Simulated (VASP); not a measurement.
# CuNi4 (P6_3/mmc) in VASP: further runs

CuNi4 is run at these levels: PBE; tasks: single point.

All numbers are computed with VASP 6.6.1; they aren't measurements. Logs are shortened: lines on timing, memory, paths and dates and some standing lists are left out, and cuts for length are marked.

## 1. The cell of the first run

It takes space group P6_3/mmc (No. 194, hexagonal). Conventional cell: a = 2.492 Å, b = 2.492 Å, c = 20.628 Å, α = 90.00°, β = 90.00°, γ = 120.00°. Within 3.3 Å of Cu (site symmetry -6m2) lie 6 Cu at 2.49 Å and 6 Ni at 2.55 Å. Within 3.3 Å of Ni (site symmetry 3m) lie 9 Ni at 2.49 Å and 3 Cu at 2.55 Å. Within 3.3 Å of Ni (site symmetry 3m) lie 12 Ni at 2.49 Å.

## 2. Single point, PBE, collinear spin, ferromagnetic start

The input, INCAR:

```
SYSTEM = CuNi4
  ALGO = Normal
  EDIFF = 1E-7
  ENCUT = 520
  GGA = PE
  ISIF = 2
  ISMEAR = 0
  ISPIN = 2
  KPAR = 4
  LASPH = .TRUE.
  LCHARG = .FALSE.
  LMAXMIX = 4
  LORBIT = 11
  LREAL = .FALSE.
  LWAVE = .FALSE.
  MAGMOM = 0 0 0.52 0.52 0.74 0.74 0.74 0.74 0.52 0.52
  NBANDS = 66
  NELM = 150
  PREC = Accurate
  SIGMA = 0.1
```

The input, KPOINTS:

```
k-points
0
G
  18 18 2
  0 0 0
```

The input, POSCAR:

```
CuNi4
1.0
    2.4922848287      0.0000000000      0.0000000000
   -1.2461424144      2.1583819751      0.0000000000
    0.0000000000      0.0000000000     20.6281820000
Cu Ni
2 8
Direct
    0.6666666667      0.3333333333      0.7500000000
    0.3333333333      0.6666666667      0.2500000000
    0.6666666667      0.3333333333      0.1480090000
    0.6666666667      0.3333333333      0.3519910000
    0.6666666667      0.3333333333      0.5494010000
    0.6666666667      0.3333333333      0.9505990000
    0.3333333333      0.6666666667      0.0494010000
    0.3333333333      0.6666666667      0.4505990000
    0.3333333333      0.6666666667      0.6480090000
    0.3333333333      0.6666666667      0.8519910000
```

Potentials or basis: VASP PAW PBE potentials, release 64 (Cu, Ni).

The run is started by

```bash
$ cat potpaw_PBE.64/Cu/POTCAR potpaw_PBE.64/Ni/POTCAR > POTCAR
$ mpirun -np 4 vasp_std > vasp.out
```

OUTCAR:

```text
SYSTEM = CuNi4
   EDIFF = 1E-7
   ENCUT = 520
   GGA = PE
   ISIF = 2
   ISMEAR = 0
   ISPIN = 2
   LASPH = .TRUE.
   LORBIT = 11
   LREAL = .FALSE.
   NELM = 150
   PREC = Accurate

 ion  position               nearest neighbor table
   1  0.667  0.333  0.750-   9 2.55  10 2.55   9 2.55  10 2.55   9 2.55  10 2.55
   2  0.333  0.667  0.250-   3 2.55   4 2.55   3 2.55   4 2.55   3 2.55   4 2.55
   3  0.667  0.333  0.148-   7 2.49   7 2.49   7 2.49   2 2.55   2 2.55   2 2.55
   4  0.667  0.333  0.352-   8 2.49   8 2.49   8 2.49   2 2.55   2 2.55   2 2.55
   5  0.667  0.333  0.549-   9 2.49   9 2.49   9 2.49   8 2.49   8 2.49   8 2.49
   6  0.667  0.333  0.951-  10 2.49  10 2.49  10 2.49   7 2.49   7 2.49   7 2.49
   7  0.333  0.667  0.049-   3 2.49   3 2.49   3 2.49   6 2.49   6 2.49   6 2.49
   8  0.333  0.667  0.451-   4 2.49   4 2.49   4 2.49   5 2.49   5 2.49   5 2.49
   9  0.333  0.667  0.648-   5 2.49   5 2.49   5 2.49   1 2.55   1 2.55   1 2.55
  10  0.333  0.667  0.852-   6 2.49   6 2.49   6 2.49   1 2.55   1 2.55   1 2.55

  LATTYP: Found a hexagonal cell.
 ALAT       =     2.4922848287
 C/A-ratio  =     8.2768156201

  Lattice vectors:

 A1 = (   2.4922848287,   0.0000000000,   0.0000000000)
 A2 = (  -1.2461424144,   2.1583819751,   0.0000000000)
 A3 = (   0.0000000000,   0.0000000000,  20.6281820000)

Analysis of symmetry for initial positions (statically):
=====================================================================
 Subroutine PRICEL returns:
 Original cell was already a primitive cell.

 Routine SETGRP: Setting up the symmetry group for a
 hexagonal supercell.

 Subroutine GETGRP returns: Found 24 space group operations
 (whereof 12 operations were pure point group operations)
 out of a pool of 24 trial point group operations.

The static configuration has the point symmetry D_3d.
 The point group associated with its full space group is D_6h.

Analysis of symmetry for dynamics (positions and initial velocities):
=====================================================================
 Subroutine PRICEL returns:
 Original cell was already a primitive cell.

 Routine SETGRP: Setting up the symmetry group for a
 hexagonal supercell.

 Subroutine GETGRP returns: Found 24 space group operations
 (whereof 12 operations were pure point group operations)
 out of a pool of 24 trial point group operations.

The dynamic configuration has the point symmetry D_3d.
 The point group associated with its full space group is D_6h.

Analysis of structural, dynamic, and magnetic symmetry:
=====================================================================
 Subroutine PRICEL returns:
 Original cell was already a primitive cell.

 Routine SETGRP: Setting up the symmetry group for a
 hexagonal supercell.

 Subroutine GETGRP returns: Found 24 space group operations
 (whereof 12 operations were pure point group operations)
 out of a pool of 24 trial point group operations.

The overall configuration has the point symmetry D_3d.
 The point group associated with its full space group is D_6h.

 Subroutine INISYM returns: Found 24 space group operations
 (whereof 12 operations are pure point group operations),
 and found     1 'primitive' translations

----------------------------------------------------------------------------------------

                                     Primitive cell

  volume of cell :     110.9652

  direct lattice vectors                    reciprocal lattice vectors
     2.492284829  0.000000000  0.000000000     0.401238249  0.231655011  0.000000000
    -1.246142414  2.158381975  0.000000000     0.000000000  0.463310022  0.000000000
     0.000000000  0.000000000 20.628182000     0.000000000  0.000000000  0.048477369

  length of vectors
     2.492284829  2.492284829 20.628182000     0.463310022  0.463310022  0.048477369

  position of ions in fractional coordinates (direct lattice)
     0.666666667  0.333333333  0.750000000
     0.333333333  0.666666667  0.250000000
     0.666666667  0.333333333  0.148009000
     0.666666667  0.333333333  0.351991000
     0.666666667  0.333333333  0.549401000
     0.666666667  0.333333333  0.950599000
     0.333333333  0.666666667  0.049401000
     0.333333333  0.666666667  0.450599000
[... 79 lines left out ...]
   ISTART =      0    job   : 0-new  1-cont  2-samecut
   ICHARG =      2    charge: 1-file 2-atom 10-const
   ISPIN  =      2    spin polarized calculation?
   LNONCOLLINEAR =      F non collinear calculations
   LSORBIT =      F    spin-orbit coupling
   LASPH  =      T    aspherical Exc in radial PAW
   ENCUT  =  520.0 eV  38.22 Ry    6.18 a.u.   4.63  4.63 38.35*2*pi/ulx,y,z
   NELM   =    150;   NELMIN=  2; NELMDL= -5     # of ELM steps
   EDIFF  = 0.1E-06   stopping-criterion for ELM
   LREAL  =      F    real-space projection
   EDIFFG = 0.1E-05   stopping-criterion for IOM
   NSW    =      0    number of steps for IOM
   IBRION =     -1    ionic relax: 0-MD 1-quasi-New 2-CG
   NFREE  =      0    steps in history (QN), initial steepest desc. (CG)
   ISIF   =      2    stress and relaxation
   ISYM   =      2    0-nonsym 1-usesym 2-fastsym
   POTIM  = 0.5000    time-step for ionic-motion
   TEBEG  =    0.0;   TEEND  =   0.0 temperature during run
   PSTRESS=    0.0 pullay stress
   NELECT =     102.0000    total number of electrons
   NUPDOWN=      -1.0000    fix difference up-down
   EMIN   =  10.00;   EMAX   =-10.00  energy-range for DOS
   EFERMI =   0.00;   METHOD = LEGACY
   ISMEAR =     0;   SIGMA  =   0.10  broadening in eV -4-tet -1-fermi 0-gaus
   EFERMI_NEDOS =   21; number of points for ismear=-14 and -15
   IALGO  =     38    algorithm
   IMIX   =      4    mixing-type and parameters
     AMIX     =   0.40;   BMIX     =  1.00
     AMIX_MAG =   1.60;   BMIX_MAG =  1.00
  volume/ion in A,a.u.               =      11.10        74.88
  Fermi-wavevector in a.u.,A,eV,Ry     =   1.591766  3.008002 34.473343  2.533719
  Thomas-Fermi vector in A             =   2.690255
   LORBIT       =     11    0 simple, 1 ext, 2 COOP (PROOUT), +10 PAW based schemes
   GGA     = PE    functional components
   LHFCALC =     F    Hartree Fock is set to
   AEXX    =    0.0000 exact exchange contribution
   IVDW    =     0    specifies the selected vdW correction
   LEPSILON=     F    determine dielectric tensor
   LRPA    =     F    only Hartree local field effects (RPA)
 spin polarized calculation
 Gauss-broadening in eV      SIGMA  =   0.10
  energy-cutoff  :      520.00
  volume of cell :      110.97
 maximum number of plane-waves:      3022
 NGX is ok and might be reduce to    20

 number of electron     101.9999967 magnetization       4.2605729

 Free energy of the ion-electron system (eV)
  ---------------------------------------------------
  ext. energy  EPLUGINS =         0.00000000
  ---------------------------------------------------
  free energy    TOTEN  =       -50.94049634 eV

  energy without entropy =      -50.85391862  energy(sigma->0) =      -50.89720748

 E-fermi :   8.8791     XC(G=0): -13.1243

 val. band max:        8.8790441923   @ k =   0.0556   0.0556   0.0000
 cond. band min:       8.8795200239   @ k =   0.0556   0.0556   0.5000
 fundamental gap:      0.0004758317
 Fermi energy:         8.8790522059

 spin component 1

 k-point     1 :       0.0000    0.0000    0.0000
  band No.  band energies     occupation
      1      -0.1191      1.00000
      2       0.1964      1.00000
      3       0.3198      1.00000
      4       1.2245      1.00000
      5       1.4394      1.00000
      6       2.7192      1.00000
[... 1573 lines left out ...]
     62      15.7715      0.00000
     63      15.8892      0.00000

 [... further k-points ...]

 spin component 2

 k-point     1 :       0.0000    0.0000    0.0000
  band No.  band energies     occupation
      1      -0.1496      1.00000
      2       0.1645      1.00000
      3       0.2912      1.00000
      4       1.1954      1.00000
      5       1.4170      1.00000
      6       2.7219      1.00000
[... 1573 lines left out ...]
     62      15.8788      0.00000
     63      16.0864      0.00000

 [... further k-points ...]

 [bands above 63 left out]

------------------------ aborting loop because EDIFF is reached ----------------------------------------

  FORCE on cell =-STRESS in cart. coord.  units (eV):
  Direction    XX          YY          ZZ          XY          YZ          ZX
  --------------------------------------------------------------------------------------
  -------------------------------------------------------------------------------------
  Total        0.0753755      0.0753755      0.0597386     -0.0000000     -0.0000000      0.0000000
  in kB        1.0883130      1.0883130      0.8625391     -0.0000000     -0.0000000      0.0000000
  external PRESSURE =       1.0130550 kB  Pullay stress =       0.0000000 kB

 VOLUME and BASIS-vectors are now :
 -----------------------------------------------------------------------------
  energy-cutoff  :      520.00
  volume of cell :      110.97
      direct lattice vectors                 reciprocal lattice vectors
     2.492284829  0.000000000  0.000000000     0.401238249  0.231655011  0.000000000
    -1.246142414  2.158381975  0.000000000     0.000000000  0.463310022  0.000000000
     0.000000000  0.000000000 20.628182000     0.000000000  0.000000000  0.048477369

 POSITION                                       TOTAL-FORCE (eV/Angst)
 -----------------------------------------------------------------------------------
      1.24614      0.71946     15.47114        -0.000000      0.000000      0.000000
     -0.00000      1.43892      5.15705         0.000000     -0.000000      0.000000
      1.24614      0.71946      3.05316        -0.000000     -0.000000     -0.007534
      1.24614      0.71946      7.26093        -0.000000      0.000000      0.007534
      1.24614      0.71946     11.33314        -0.000000      0.000000     -0.000748
      1.24614      0.71946     19.60913         0.000000     -0.000000      0.000748
     -0.00000      1.43892      1.01905        -0.000000      0.000000     -0.000748
     -0.00000      1.43892      9.29504         0.000000      0.000000      0.000748
     -0.00000      1.43892     13.36725         0.000000      0.000000     -0.007534
     -0.00000      1.43892     17.57503         0.000000      0.000000      0.007534
 -----------------------------------------------------------------------------------
    total drift:                               -0.000000      0.000000     -0.000000

  FREE ENERGIE OF THE ION-ELECTRON SYSTEM (eV)
  ---------------------------------------------------
  free  energy   TOTEN  =       -50.9404963413 eV

  energy  without entropy=      -50.8539186249  energy(sigma->0) =      -50.89720748

 total charge

# of ion       s       p       d       tot
------------------------------------------
    1        0.459   0.413   9.174  10.046
    2        0.459   0.413   9.174  10.046
    3        0.484   0.468   8.334   9.287
    4        0.484   0.468   8.334   9.287
    5        0.493   0.489   8.313   9.295
    6        0.493   0.489   8.313   9.295
    7        0.493   0.489   8.313   9.295
    8        0.493   0.489   8.313   9.295
    9        0.484   0.468   8.334   9.287
   10        0.484   0.468   8.334   9.287
--------------------------------------------------
tot          4.825   4.657  84.936  94.418

 magnetization (x)

# of ion       s       p       d       tot
------------------------------------------
    1       -0.003  -0.012   0.005  -0.010
    2       -0.003  -0.012   0.005  -0.010
    3       -0.004  -0.018   0.480   0.458
    4       -0.004  -0.018   0.480   0.458
    5       -0.005  -0.022   0.667   0.639
    6       -0.005  -0.022   0.667   0.639
    7       -0.005  -0.022   0.667   0.639
    8       -0.005  -0.022   0.667   0.639
    9       -0.004  -0.018   0.480   0.458
   10       -0.004  -0.018   0.480   0.458
--------------------------------------------------
tot         -0.042  -0.186   4.595   4.367
```

It took 5.4 min on 4 MPI ranks of Intel Xeon 6975P-C (Granite Rapids), shared host; peak memory 0.82 GiB.

Results:

* Free energy: -50.9405 eV
* Pressure: 0.1 GPa
* Largest force: 0.008 eV/Å
* Net moment: 4.26 μB per cell
* Site moments: Cu -0.01; Ni +0.46, +0.64 (each value once) μB
* Valence electrons inside the program's atomic spheres: Cu 10.05; Ni 9.29

Forces in eV/Å, atoms in the order of the input:
```
Cu   0.000  0.000  0.000
Cu   0.000  0.000  0.000
Ni   0.000  0.000 -0.008
Ni   0.000  0.000  0.008
Ni   0.000  0.000 -0.001
Ni   0.000  0.000  0.001
Ni   0.000  0.000 -0.001
Ni   0.000  0.000  0.001
Ni   0.000  0.000 -0.008
Ni   0.000  0.000  0.008
```

## 3. Single point, PBE, collinear spin, ferromagnetic start

The input, INCAR:

```
SYSTEM = CuNi4
PREC = Accurate
ENCUT = 520
EDIFF = 1E-6
ISMEAR = 0
SIGMA = 0.1
LREAL = .FALSE.
LASPH = .TRUE.
NELM = 150
ALGO = Normal
ISIF = 2
LWAVE = .FALSE.
LCHARG = .FALSE.
ISPIN = 2
MAGMOM = 0 0 0.54 0.54 0.74 0.74 0.74 0.74 0.54 0.54
LORBIT = 11
LMAXMIX = 4
GGA = PE
NBANDS = 66
KPAR = 4
```

The input, KPOINTS:

```
regular mesh
0
G
  18 18 2
  0 0 0
```

POSCAR is that of step 2.

Potentials or basis: VASP PAW PBE potentials, release 64 (Cu, Ni).

The run is started by

```bash
$ cat potpaw_PBE.64/Cu/POTCAR potpaw_PBE.64/Ni/POTCAR > POTCAR
$ mpirun -np 4 vasp_std > vasp.out
```

It took 4.4 min on 4 MPI ranks of Intel Xeon 6975P-C (Granite Rapids), shared host; peak memory 0.8 GiB.

The run converged. Its results:

- Free energy: -50.9405 eV
- Pressure: 0.1 GPa
- Largest force: 0.007 eV/Å
- Net moment: 4.26 μB per cell
- Site moments: Cu -0.01; Ni +0.46, +0.64 (each value once) μB
- Valence electrons inside the program's atomic spheres: Cu 10.05; Ni 9.29

Forces on the atoms (eV/Å):
```
Cu   0.000  0.000  0.000
Cu   0.000  0.000  0.000
Ni   0.000  0.000 -0.007
Ni   0.000  0.000  0.007
Ni   0.000  0.000 -0.001
Ni   0.000  0.000  0.001
Ni   0.000  0.000 -0.001
Ni   0.000  0.000  0.001
Ni   0.000  0.000 -0.007
Ni   0.000  0.000  0.007
```

Levels at points of the mesh, in eV from the Fermi level:
Spin up:
```csv
k point,band 51,band 52,band 53,band 54,band 55,band 56,band 57,band 58
"(0.00, 0.00, 0.00)",-0.95,-0.67,-0.67,-0.65,-0.65,-0.63,-0.63,-0.62
"(0.50, 0.00, 0.00)",0.73,0.75,0.89,0.94,1.08,1.75,2.06,2.54
"(0.00, 0.00, 0.50)",-0.85,-0.85,-0.66,-0.66,-0.66,-0.66,-0.62,-0.62
"(0.50, 0.00, 0.50)",0.64,0.64,1.02,1.02,1.34,1.34,2.36,2.36
```
Spin down:
```tsv
k point	band 45	band 46	band 47	band 48	band 49	band 50	band 51	band 52
(0.00, 0.00, 0.00)	-0.80	-0.77	-0.77	-0.52	-0.43	-0.43	-0.40	-0.40
(0.50, 0.00, 0.00)	0.24	0.24	0.28	0.28	0.29	0.29	0.78	0.87
(0.00, 0.00, 0.50)	-0.78	-0.78	-0.78	-0.78	-0.42	-0.42	-0.42	-0.42
(0.50, 0.00, 0.50)	0.24	0.24	0.28	0.28	0.29	0.29	0.73	0.73
```
